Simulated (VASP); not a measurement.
# Si4B (Immm) in VASP: relaxation of cell and atoms with PBE

Aim: the relaxation of cell and atoms of Si4B with PBE.

All numbers are computed with VASP 6.6.1; they aren't measurements. Logs are shortened: lines on timing, memory, paths and dates and some standing lists are left out, and cuts for length are marked.

**1. The cell of the first run**

Symmetry: Immm, No. 71, orthorhombic system. Conventional cell: a = 3.731 Å, b = 4.995 Å, c = 8.376 Å, α = 90.00°, β = 90.00°, γ = 90.00°. Within 2.5 Å of Si (site symmetry -1) lie 4 Si at 1.87 to 2.50 Å. Within 3.4 Å of B (site symmetry mmm) lie 8 Si at 2.61 Å.

The cell was generated, and may not be a known phase.

**2. Relaxation of cell and atoms, PBE**

Input file INCAR:

```
PREC = Accurate
ENCUT = 500
EDIFF = 1E-7
ISMEAR = 0
SIGMA = 0.2
LREAL = F
LASPH = T
NELM = 120
ALGO = Normal
ISIF = 3
LWAVE = F
LCHARG = F
GGA = PE
IBRION = 2
NSW = 36
EDIFFG = -0.08
GGA_COMPAT = F
NELMIN = 4
```

Input file KPOINTS:

```
regular mesh
0
Gamma
  5 5 5
```

Input file POSCAR:

```
Si4B
1.0
   -1.8656135100      2.4977132900      4.1881464300
    1.8656135100     -2.4977132900      4.1881464300
    1.8656135100      2.4977132900     -4.1881464300
Si B
4 1
Direct
    0.0000000000      0.0000000000      0.5000000000
    0.0000000000      0.5000000000      0.0000000000
    0.5000000000      0.0000000000      0.0000000000
    0.5000000000      0.5000000000      0.5000000000
    0.5000000000      0.5000000000      0.0000000000
```

Potentials or basis: VASP PAW PBE potentials, release 64 (Si, B).

Launch:

```console
$ cat potpaw_PBE.64/Si/POTCAR potpaw_PBE.64/B/POTCAR > POTCAR
$ mpirun -np 1 vasp_std > vasp.out
```

OUTCAR:

```text
PREC = Accurate
   ENCUT = 500
   EDIFF = 1E-7
   ISMEAR = 0
   LREAL = F
   LASPH = T
   NELM = 120
   ISIF = 3
   GGA = PE
   IBRION = 2
   NSW = 36
   EDIFFG = -0.08
   NELMIN = 4

 ion  position               nearest neighbor table
   1  0.000  0.000  0.500-   2 1.87   2 1.87   3 2.50   3 2.50   5 2.61   5 2.61   4 3.12   4 3.12
                             4 3.12   4 3.12
   2  0.000  0.500  0.000-   1 1.87   1 1.87   4 2.50   4 2.50   5 2.61   5 2.61   3 3.12   3 3.12
                             3 3.12   3 3.12
   3  0.500  0.000  0.000-   4 1.87   4 1.87   1 2.50   1 2.50   5 2.61   5 2.61   2 3.12   2 3.12
                             2 3.12   2 3.12
   4  0.500  0.500  0.500-   3 1.87   3 1.87   2 2.50   2 2.50   5 2.61   5 2.61   1 3.12   1 3.12
                             1 3.12   1 3.12
   5  0.500  0.500  0.000-   1 2.61   2 2.61   3 2.61   4 2.61   4 2.61   3 2.61   2 2.61   1 2.61

  LATTYP: Found a body centered orthorhombic cell.
 ALAT       =     3.7312270200
 B/A-ratio  =     1.3388160391
 C/A-ratio  =     2.2449164350

  Lattice vectors:

 A1 = (  -1.8656135100,   2.4977132900,   4.1881464300)
 A2 = (   1.8656135100,  -2.4977132900,   4.1881464300)
 A3 = (   1.8656135100,   2.4977132900,  -4.1881464300)

Analysis of symmetry for initial positions (statically):
=====================================================================
 Subroutine PRICEL returns:
 Original cell was already a primitive cell.

 Routine SETGRP: Setting up the symmetry group for a
 body centered orthorhombic supercell.

 Subroutine GETGRP returns: Found  8 space group operations
 (whereof  8 operations were pure point group operations)
 out of a pool of  8 trial point group operations.

The static configuration has the point symmetry D_2h.

Analysis of symmetry for dynamics (positions and initial velocities):
=====================================================================
 Subroutine PRICEL returns:
 Original cell was already a primitive cell.

 Routine SETGRP: Setting up the symmetry group for a
 body centered orthorhombic supercell.

 Subroutine GETGRP returns: Found  8 space group operations
 (whereof  8 operations were pure point group operations)
 out of a pool of  8 trial point group operations.

The dynamic configuration has the point symmetry D_2h.

 Subroutine INISYM returns: Found  8 space group operations
 (whereof  8 operations are pure point group operations),
 and found     1 'primitive' translations

----------------------------------------------------------------------------------------

                                     Primitive cell

  volume of cell :      78.0632

  direct lattice vectors                    reciprocal lattice vectors
    -1.865613510  2.497713290  4.188146430     0.000000000  0.200183104  0.119384556
     1.865613510 -2.497713290  4.188146430     0.268008351  0.000000000  0.119384556
     1.865613510  2.497713290 -4.188146430     0.268008351  0.200183104  0.000000000

  length of vectors
     5.221078046  5.221078046  5.221078046     0.233079273  0.293395890  0.334517191

  position of ions in fractional coordinates (direct lattice)
     0.000000000  0.000000000  0.500000000
     0.000000000  0.500000000  0.000000000
     0.500000000  1.000000000  1.000000000
     0.500000000  0.500000000  0.500000000
     0.500000000  0.500000000  0.000000000

  ion indices of the primitive-cell ions
   primitive index   ion index
                 1           1
                 2           2
                 3           3
                 4           4
                 5           5

----------------------------------------------------------------------------------------

 KPOINTS: regular mesh

Automatic generation of k-mesh.
 Grid dimensions read from file:
 generate k-points for:    5    5    5

 Generating k-lattice:

  Cartesian coordinates                     Fractional coordinates (reciprocal lattice)
     0.000000000  0.040036621  0.023876911     0.200000000 -0.000000000  0.000000000
     0.053601670  0.000000000  0.023876911    -0.000000000  0.200000000  0.000000000
     0.053601670  0.040036621  0.000000000     0.000000000  0.000000000  0.200000000

  Length of vectors
     0.046615855  0.058679178  0.066903438

  Shift w.r.t. Gamma in fractional coordinates (k-lattice)
     0.000000000  0.000000000  0.000000000

 Subroutine IBZKPT returns following result:
 ===========================================

 Found     27 irreducible k-points:

 Following reciprocal coordinates:
            Coordinates               Weight
  0.000000  0.000000  0.000000      1.000000
  0.200000  0.000000 -0.000000      4.000000
  0.400000  0.000000  0.000000      4.000000
  0.000000  0.200000 -0.000000      4.000000
  0.200000  0.200000 -0.000000      8.000000
  0.400000  0.200000 -0.000000      8.000000
[... 16 lines left out ...]
 -0.400000 -0.200000  0.200000      4.000000
 -0.200000 -0.200000  0.200000      2.000000
 [... further k-points ...]
   k-points           NKPTS =     27   k-points in BZ     NKDIM =     27   number of bands    NBANDS=     13
   number of dos      NEDOS =    301   number of ions     NIONS =      5
   total plane-waves  NPLWV =  64000
   dimension x,y,z NGX =    40 NGY =   40 NGZ =   40
   dimension x,y,z NGXF=    80 NGYF=   80 NGZF=   80
   ions per type =               4   1
   NGX,Y,Z   is equivalent  to a cutoff of  12.74, 12.74, 12.74 a.u.
   NGXF,Y,Z  is equivalent  to a cutoff of  25.47, 25.47, 25.47 a.u.
 SYSTEM =  unknown system
   PREC   = accura    normal or accurate (medium, high low for compatibility)
   ISTART =      0    job   : 0-new  1-cont  2-samecut
   ICHARG =      2    charge: 1-file 2-atom 10-const
   ISPIN  =      1    spin polarized calculation?
   LNONCOLLINEAR =      F non collinear calculations
   LSORBIT =      F    spin-orbit coupling
   LASPH  =      T    aspherical Exc in radial PAW
   ENCUT  =  500.0 eV  36.75 Ry    6.06 a.u.   9.52  9.52  9.52*2*pi/ulx,y,z
   NELM   =    120;   NELMIN=  4; NELMDL= -5     # of ELM steps
   EDIFF  = 0.1E-06   stopping-criterion for ELM
   LREAL  =      F    real-space projection
   EDIFFG = -.8E-01   stopping-criterion for IOM
   NSW    =     36    number of steps for IOM
   IBRION =      2    ionic relax: 0-MD 1-quasi-New 2-CG
   NFREE  =      1    steps in history (QN), initial steepest desc. (CG)
   ISIF   =      3    stress and relaxation
   ISYM   =      2    0-nonsym 1-usesym 2-fastsym
   POTIM  = 0.5000    time-step for ionic-motion
   TEBEG  =    0.0;   TEEND  =   0.0 temperature during run
   PSTRESS=    0.0 pullay stress
   NELECT =      19.0000    total number of electrons
   NUPDOWN=      -1.0000    fix difference up-down
   EMIN   =  10.00;   EMAX   =-10.00  energy-range for DOS
   EFERMI =   0.00;   METHOD = LEGACY
   ISMEAR =     0;   SIGMA  =   0.20  broadening in eV -4-tet -1-fermi 0-gaus
   EFERMI_NEDOS =   21; number of points for ismear=-14 and -15
   IALGO  =     38    algorithm
   IMIX   =      4    mixing-type and parameters
     AMIX     =   0.40;   BMIX     =  1.00
     AMIX_MAG =   1.60;   BMIX_MAG =  1.00
  volume/ion in A,a.u.               =      15.61       105.36
  Fermi-wavevector in a.u.,A,eV,Ry     =   1.022141  1.931566 14.214979  1.044772
  Thomas-Fermi vector in A             =   2.155804
   LORBIT       =      0    0 simple, 1 ext, 2 COOP (PROOUT), +10 PAW based schemes
   GGA     = PE    functional components
   LHFCALC =     F    Hartree Fock is set to
   AEXX    =    0.0000 exact exchange contribution
   IVDW    =     0    specifies the selected vdW correction
   LEPSILON=     F    determine dielectric tensor
   LRPA    =     F    only Hartree local field effects (RPA)
 conjugate gradient relaxation of ions
 non-spin polarized calculation
 Gauss-broadening in eV      SIGMA  =   0.20
  energy-cutoff  :      500.00
  volume of cell :       78.06
 maximum number of plane-waves:      2001
 NGX is ok and might be reduce to    40

--------------------------------------- Ionic step        1  -------------------------------------------

 number of electron      18.9999999 magnetization

 Free energy of the ion-electron system (eV)
  ---------------------------------------------------
  ext. energy  EPLUGINS =         0.00000000
  ---------------------------------------------------
  free energy    TOTEN  =       -15.17691692 eV

  energy without entropy =      -15.11691289  energy(sigma->0) =      -15.14691491

------------------------ aborting loop because EDIFF is reached ----------------------------------------

  FORCE on cell =-STRESS in cart. coord.  units (eV):
  Direction    XX          YY          ZZ          XY          YZ          ZX
  --------------------------------------------------------------------------------------
  -------------------------------------------------------------------------------------
  Total       78.6720715      4.4272226    -10.2558585      0.0000000      0.0000000      0.0000000
  in kB     1614.6747595     90.8648327   -210.4924354      0.0000000      0.0000000      0.0000000
  external PRESSURE =     498.3490522 kB  Pullay stress =       0.0000000 kB
[... 872 lines left out ...]
 k-point    24 :      -0.2000   -0.2000    0.2000
  band No.  band energies     occupation
      1      -6.4980      2.00000
      2      -1.2361      2.00000
      3      -0.7265      2.00000
      4       0.0727      2.00000
      5       0.7162      2.00000
      6       1.7775      2.00000
      7       3.5398      2.00000
      8       4.0340      2.00000
      9       4.0348      2.00000
     10       5.3644      1.99999
     11       6.0117      0.89657
     12       6.6158      0.00001
     13       8.8298      0.00000

 [... further k-points ...]

[... ionic steps 4 to 18 ...]

--------------------------------------- Ionic step       19  -------------------------------------------

 number of electron      19.0000000 magnetization

------------------------ aborting loop because EDIFF is reached ----------------------------------------

  FORCE on cell =-STRESS in cart. coord.  units (eV):
  Direction    XX          YY          ZZ          XY          YZ          ZX
  --------------------------------------------------------------------------------------
  -------------------------------------------------------------------------------------
  Total        0.8086277      0.2827131      0.8013487      0.0000000      0.0000000      0.0000000
  in kB       19.0530299      6.6613371     18.8815203      0.0000000      0.0000000      0.0000000
  external PRESSURE =      14.8652957 kB  Pullay stress =       0.0000000 kB
[... 63 lines left out ...]
  energy  without entropy=      -25.0499863253  energy(sigma->0) =      -25.07712666

--------------------------------------- Ionic step       21  -------------------------------------------

 number of electron      19.0000000 magnetization

 Free energy of the ion-electron system (eV)
  ---------------------------------------------------
  ext. energy  EPLUGINS =         0.00000000
  ---------------------------------------------------
  free energy    TOTEN  =       -25.10704897 eV

  energy without entropy =      -25.04996285  energy(sigma->0) =      -25.07850591

 E-fermi :   8.8186     XC(G=0): -10.9141

 val. band max:        8.7984078110   @ k =  -0.0000   0.4000   0.0000
 cond. band min:       8.8200370853   @ k =   0.2000   0.4000  -0.0000
 fundamental gap:      0.0216292743
 Fermi energy:         8.8186186862

 k-point     1 :       0.0000    0.0000    0.0000
  band No.  band energies     occupation
      1      -5.5509      2.00000
      2       2.5608      2.00000
      3       2.6791      2.00000
      4       3.2641      2.00000
      5       3.6941      2.00000
      6       4.7401      2.00000
      7       4.8442      2.00000
      8       5.0794      2.00000
      9       5.4366      2.00000
     10       5.6098      2.00000
     11       6.4213      2.00000
     12       9.9535      0.00000
[... 401 lines left out ...]
  FREE ENERGIE OF THE ION-ELECTRON SYSTEM (eV)
  ---------------------------------------------------
  free  energy   TOTEN  =       -25.1070489652 eV

  energy  without entropy=      -25.0499628483  energy(sigma->0) =      -25.07850591

 reached required accuracy - stopping structural energy minimisation
```

Run time: 7.1 min. Hardware: 1 thread of Intel Xeon (Emerald Rapids), shared host; peak memory 0.25 GiB.

What came out:

| Quantity | Value |
| --- | --- |
| Free energy | -25.1070 eV |
| Relaxed volume | 13.77 Å³/atom |
| Relaxed cell | a = 4.477 Å, b = 4.477 Å, c = 4.477 Å, α = 108.29°, β = 112.92°, γ = 107.26° |
| Space group after relaxing (to 0.1 Å) | I4/mmm (No. 139) |
| Energy gained by relaxing | 1986.0 meV/atom |
| Ionic steps | 21 |
| Pressure after relaxing | 0.3 GPa |
| Band gap on the k mesh | zero (an odd number of electrons rules out a gap without spin polarisation) |

The path:
```csv
step,energy change (eV),largest force (eV/Å),pressure (GPa),volume (Å³)
1,0.0000,0.0000,49.83,78.06
2,-5.0013,0.0000,-14.02,129.02
3,-5.6169,0.0000,-14.54,123.09
4,-6.2867,0.0000,-15.02,117.47
5,-7.9580,0.0000,-9.38,98.33
6,-7.8821,0.0000,-4.09,93.96
7,-7.9782,0.0000,-8.13,97.01
8,-7.9782,0.0000,-7.66,96.59
9,-8.7360,0.0000,-4.91,86.46
10,-9.1692,0.0000,-0.23,78.31
11,-9.0644,0.0000,21.44,62.89
12,-9.3344,0.0000,5.59,72.17
13,-9.7585,0.0000,-1.17,71.91
14,-9.8764,0.0000,-1.89,71.48
15,-9.8834,0.0000,-2.19,70.03
16,-9.9031,0.0000,-2.74,70.56
17,-9.9021,0.0000,-2.43,71.07
18,-9.9046,0.0000,-2.51,70.97
19,-9.9236,0.0000,1.49,68.00
20,-9.9274,0.0000,0.27,68.79
21,-9.9301,0.0000,0.29,68.87
```

Final structure:
```
CELL_PARAMETERS angstrom
-2.62212 2.47365 2.65467
2.62212 -2.47365 2.65467
2.62212 2.47365 -2.65467
ATOMIC_POSITIONS crystal
Si 0.00000 0.00000 0.50000
Si 0.00000 0.50000 0.00000
Si 0.50000 0.00000 0.00000
Si 0.50000 0.50000 0.50000
B 0.50000 0.50000 0.00000
```

Caveat: the k points lie up to 0.35 Å⁻¹ apart in the final cell, too coarse for converged energies and pressures of a metal; an odd number of electrons without spin polarisation forces a metal; a magnetic or distorted state may lie lower.

The gap in the log of VASP goes by the Fermi energy; the results here count the filled bands.